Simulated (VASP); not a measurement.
# CoSi2 (Fm-3m) in VASP: further runs, part 2 of 3

VASP 6.6.1. Earlier steps stand in the parts before.

## 4. Single point, PBEsol, collinear spin, ferromagnetic start (13.13 Å³/atom)

This run uses another cell than the first one, of 13.13 Å³/atom.

Input file INCAR:

```
  PREC = Accurate
  ENCUT = 520
  EDIFF = 1E-6
  ISMEAR = -1
  SIGMA = 0.05
  LREAL = False
  LASPH = True
  NELM = 150
  ALGO = Normal
  ISIF = 2
  LWAVE = False
  LCHARG = True
  ISPIN = 2
  MAGMOM = 2 0 0
  LORBIT = 11
  LMAXMIX = 4
  GGA = PS
  LELF = True
  LVHAR = True
  NBANDS = 20
```

Input file KPOINTS:

```
regular mesh
0
Gamma
  11 11 11
```

Input file POSCAR:

```
CoSi2
1.0
    0.0000000000      2.7002654184      2.7002654184
    2.7002654184      0.0000000000      2.7002654184
    2.7002654184      2.7002654184      0.0000000000
Co Si
1 2
Direct
    0.0000000000      0.0000000000      0.0000000000
    0.2500000000      0.2500000000      0.2500000000
    0.7500000000      0.7500000000      0.7500000000
```

Potentials or basis: VASP PAW PBE potentials, release 64 (Co, Si).

Run with:

```bash
cat potpaw_PBE.64/Co/POTCAR potpaw_PBE.64/Si/POTCAR > POTCAR
mpirun -np 1 vasp_std > vasp.out
```

OUTCAR:

```text
PREC = Accurate
   ENCUT = 520
   EDIFF = 1E-6
   ISMEAR = -1
   LREAL = False
   LASPH = True
   NELM = 150
   ISIF = 2
   ISPIN = 2
   LORBIT = 11
   GGA = PS

 ion  position               nearest neighbor table
   1  0.000  0.000  0.000-   3 2.34   3 2.34   3 2.34   2 2.34   3 2.34   2 2.34   2 2.34   2 2.34

   2  0.250  0.250  0.250-   1 2.34   1 2.34   1 2.34   1 2.34   3 2.70   3 2.70   3 2.70   3 2.70
                             3 2.70   3 2.70
   3  0.750  0.750  0.750-   1 2.34   1 2.34   1 2.34   1 2.34   2 2.70   2 2.70   2 2.70   2 2.70
                             2 2.70   2 2.70

  LATTYP: Found a face centered cubic cell.
 ALAT       =     5.4005308368

  Lattice vectors:

 A1 = (   0.0000000000,   2.7002654184,   2.7002654184)
 A2 = (   2.7002654184,   0.0000000000,   2.7002654184)
 A3 = (   2.7002654184,   2.7002654184,   0.0000000000)

Analysis of symmetry for initial positions (statically):
=====================================================================
 Subroutine PRICEL returns:
 Original cell was already a primitive cell.

 Routine SETGRP: Setting up the symmetry group for a
 face centered cubic supercell.

 Subroutine GETGRP returns: Found 48 space group operations
 (whereof 48 operations were pure point group operations)
 out of a pool of 48 trial point group operations.

The static configuration has the point symmetry O_h .

Analysis of symmetry for dynamics (positions and initial velocities):
=====================================================================
 Subroutine PRICEL returns:
 Original cell was already a primitive cell.

 Routine SETGRP: Setting up the symmetry group for a
 face centered cubic supercell.

 Subroutine GETGRP returns: Found 48 space group operations
 (whereof 48 operations were pure point group operations)
 out of a pool of 48 trial point group operations.

The dynamic configuration has the point symmetry O_h .

Analysis of structural, dynamic, and magnetic symmetry:
=====================================================================
 Subroutine PRICEL returns:
 Original cell was already a primitive cell.

 Routine SETGRP: Setting up the symmetry group for a
 face centered cubic supercell.

 Subroutine GETGRP returns: Found 48 space group operations
 (whereof 48 operations were pure point group operations)
 out of a pool of 48 trial point group operations.

The overall configuration has the point symmetry O_h .

 Subroutine INISYM returns: Found 48 space group operations
 (whereof 48 operations are pure point group operations),
 and found     1 'primitive' translations

----------------------------------------------------------------------------------------

                                     Primitive cell

  volume of cell :      39.3776

  direct lattice vectors                    reciprocal lattice vectors
     0.000000000  2.700265418  2.700265418    -0.185166983  0.185166983  0.185166983
     2.700265418  0.000000000  2.700265418     0.185166983 -0.185166983  0.185166983
     2.700265418  2.700265418  0.000000000     0.185166983  0.185166983 -0.185166983

  length of vectors
     3.818751977  3.818751977  3.818751977     0.320718622  0.320718622  0.320718622

  position of ions in fractional coordinates (direct lattice)
     0.000000000  0.000000000  0.000000000
     0.250000000  0.250000000  0.250000000
[... 71 lines left out ...]
   ISTART =      0    job   : 0-new  1-cont  2-samecut
   ICHARG =      2    charge: 1-file 2-atom 10-const
   ISPIN  =      2    spin polarized calculation?
   LNONCOLLINEAR =      F non collinear calculations
   LSORBIT =      F    spin-orbit coupling
   LASPH  =      T    aspherical Exc in radial PAW
   ENCUT  =  520.0 eV  38.22 Ry    6.18 a.u.   7.10  7.10  7.10*2*pi/ulx,y,z
   NELM   =    150;   NELMIN=  2; NELMDL= -5     # of ELM steps
   EDIFF  = 0.1E-05   stopping-criterion for ELM
   LREAL  =      F    real-space projection
   EDIFFG = 0.1E-04   stopping-criterion for IOM
   NSW    =      0    number of steps for IOM
   IBRION =     -1    ionic relax: 0-MD 1-quasi-New 2-CG
   NFREE  =      0    steps in history (QN), initial steepest desc. (CG)
   ISIF   =      2    stress and relaxation
   ISYM   =      2    0-nonsym 1-usesym 2-fastsym
   POTIM  = 0.5000    time-step for ionic-motion
   TEBEG  =    0.0;   TEEND  =   0.0 temperature during run
   PSTRESS=    0.0 pullay stress
   NELECT =      17.0000    total number of electrons
   NUPDOWN=      -1.0000    fix difference up-down
   EMIN   =  10.00;   EMAX   =-10.00  energy-range for DOS
   EFERMI =   0.00;   METHOD = LEGACY
   ISMEAR =    -1;   SIGMA  =   0.05  broadening in eV -4-tet -1-fermi 0-gaus
   EFERMI_NEDOS =   21; number of points for ismear=-14 and -15
   IALGO  =     38    algorithm
   IMIX   =      4    mixing-type and parameters
     AMIX     =   0.40;   BMIX     =  1.00
     AMIX_MAG =   1.60;   BMIX_MAG =  1.00
  volume/ion in A,a.u.               =      13.13        88.58
  Fermi-wavevector in a.u.,A,eV,Ry     =   1.237299  2.338156 20.829281  1.530909
  Thomas-Fermi vector in A             =   2.371872
   LORBIT       =     11    0 simple, 1 ext, 2 COOP (PROOUT), +10 PAW based schemes
   GGA     = PS    functional components
   LHFCALC =     F    Hartree Fock is set to
   AEXX    =    0.0000 exact exchange contribution
   IVDW    =     0    specifies the selected vdW correction
   LEPSILON=     F    determine dielectric tensor
   LRPA    =     F    only Hartree local field effects (RPA)
 spin polarized calculation
  energy-cutoff  :      520.00
  volume of cell :       39.38
 maximum number of plane-waves:      1071
   NGX = 15   NGY = 15   NGZ = 15

 number of electron      16.9999992 magnetization      -0.0008789

 number of electron      16.9999992 magnetization       0.0001237

 Free energy of the ion-electron system (eV)
  ---------------------------------------------------
  ext. energy  EPLUGINS =         0.00000000
  ---------------------------------------------------
  free energy    TOTEN  =       -20.93515734 eV

  energy without entropy =      -20.92660278  energy(sigma->0) =      -20.93088006

 E-fermi :   9.6629     XC(G=0): -11.7428

 val. band max:        9.6523186493   @ k =  -0.2727   0.2727   0.0000
 cond. band min:       9.6708217236   @ k =   0.3636   0.1818   0.0000
 fundamental gap:      0.0185030743
 Fermi energy:         9.6628647440

 spin component 1

 k-point     1 :       0.0000    0.0000    0.0000
  band No.  band energies     occupation
      1      -3.2624      1.00000
      2       5.6938      1.00000
      3       5.6938      1.00000
      4       5.6938      1.00000
      5       7.8404      1.00000
      6       7.8404      1.00000
[... 541 lines left out ...]
     19      23.6551      0.00000
     20      25.4513      0.00000

 [... further k-points ...]

 spin component 2

 k-point     1 :       0.0000    0.0000    0.0000
  band No.  band energies     occupation
      1      -3.2625      1.00000
      2       5.6937      1.00000
      3       5.6937      1.00000
      4       5.6937      1.00000
      5       7.8404      1.00000
      6       7.8404      1.00000
[... 541 lines left out ...]
     19      23.6551      0.00000
     20      25.4514      0.00000

 [... further k-points ...]
[... 5 lines left out ...]
  --------------------------------------------------------------------------------------
  -------------------------------------------------------------------------------------
  Total       -2.0878534     -2.0878534     -2.0878534     -0.0000000     -0.0000000     -0.0000000
  in kB      -84.9495764    -84.9495764    -84.9495764     -0.0000000     -0.0000000     -0.0000000
  external PRESSURE =     -84.9495764 kB  Pullay stress =       0.0000000 kB

 VOLUME and BASIS-vectors are now :
 -----------------------------------------------------------------------------
  energy-cutoff  :      520.00
  volume of cell :       39.38
      direct lattice vectors                 reciprocal lattice vectors
     0.000000000  2.700265418  2.700265418    -0.185166983  0.185166983  0.185166983
     2.700265418  0.000000000  2.700265418     0.185166983 -0.185166983  0.185166983
     2.700265418  2.700265418  0.000000000     0.185166983  0.185166983 -0.185166983

 POSITION                                       TOTAL-FORCE (eV/Angst)
 -----------------------------------------------------------------------------------
      0.00000      0.00000      0.00000        -0.000000     -0.000000     -0.000000
      1.35013      1.35013      1.35013         0.000000      0.000000     -0.000000
      4.05040      4.05040      4.05040        -0.000000      0.000000      0.000000
 -----------------------------------------------------------------------------------
    total drift:                               -0.000000     -0.000000      0.000000

  FREE ENERGIE OF THE ION-ELECTRON SYSTEM (eV)
  ---------------------------------------------------
  free  energy   TOTEN  =       -20.9351573413 eV

  energy  without entropy=      -20.9266027825  energy(sigma->0) =      -20.93088006

 total charge

# of ion       s       p       d       tot
------------------------------------------
    1        0.530   0.693   7.576   8.799
    2        0.718   0.855   0.000   1.572
    3        0.718   0.855   0.000   1.572
--------------------------------------------------
tot          1.965   2.402   7.576  11.943

 magnetization (x)

# of ion       s       p       d       tot
------------------------------------------
    1        0.000  -0.000  -0.000  -0.000
    2       -0.000  -0.000   0.000  -0.000
    3       -0.000  -0.000   0.000  -0.000
--------------------------------------------------
tot         -0.000  -0.000  -0.000  -0.000
```

OSZICAR:

```text
N       E                     dE             d eps       ncg     rms          rms(c)
DAV:   1     0.665451676148E+02    0.66545E+02   -0.64728E+03  4480   0.804E+02
DAV:   2    -0.177016075443E+02   -0.84247E+02   -0.73453E+02  4768   0.184E+02
DAV:   3    -0.221758483123E+02   -0.44742E+01   -0.43282E+01  5384   0.454E+01
DAV:   4    -0.222484821570E+02   -0.72634E-01   -0.72491E-01  5320   0.526E+00
DAV:   5    -0.222505704211E+02   -0.20883E-02   -0.20880E-02  5588   0.936E-01    0.166E+01
DAV:   6    -0.276831323034E+02   -0.54326E+01   -0.20798E+01  5024   0.921E+01    0.210E+01
DAV:   7    -0.209840966626E+02    0.66990E+01   -0.10375E+01  5528   0.706E+01    0.333E+00
DAV:   8    -0.209745246334E+02    0.95720E-02   -0.68635E-01  5744   0.574E+00    0.209E+00
DAV:   9    -0.209353570505E+02    0.39168E-01   -0.86526E-02  5444   0.424E+00    0.781E-01
DAV:  10    -0.209353939923E+02   -0.36942E-04   -0.33809E-03  6048   0.517E-01    0.332E-01
DAV:  11    -0.209350984926E+02    0.29550E-03   -0.56898E-04  5644   0.319E-01    0.131E-01
DAV:  12    -0.209351670608E+02   -0.68568E-04   -0.20824E-04  5692   0.158E-01    0.580E-02
DAV:  13    -0.209351579190E+02    0.91419E-05   -0.21371E-05  5776   0.565E-02    0.158E-02
DAV:  14    -0.209351573413E+02    0.57771E-06   -0.11262E-06  4108   0.105E-02
   1 F= -.20935157E+02 E0= -.20930880E+02  d E =-.855456E-02  mag=    -0.0004
```

Wall time 52 s (1 thread of AMD EPYC 9R45 (Zen 5), shared host); peak memory 0.18 GiB.

Results:

```
Free energy                                           : -20.9352 eV
Pressure                                              : -8.5 GPa
Net moment                                            : 0.00 μB per cell
Valence electrons inside the program's atomic spheres : Co 8.80; Si 1.57
```

Caveat: the cell stands under tension; the moments typed at the start vanished in this run; the PAW data sets were made with another functional, which shifts forces and pressure a little.

[end of part 2 of 3]
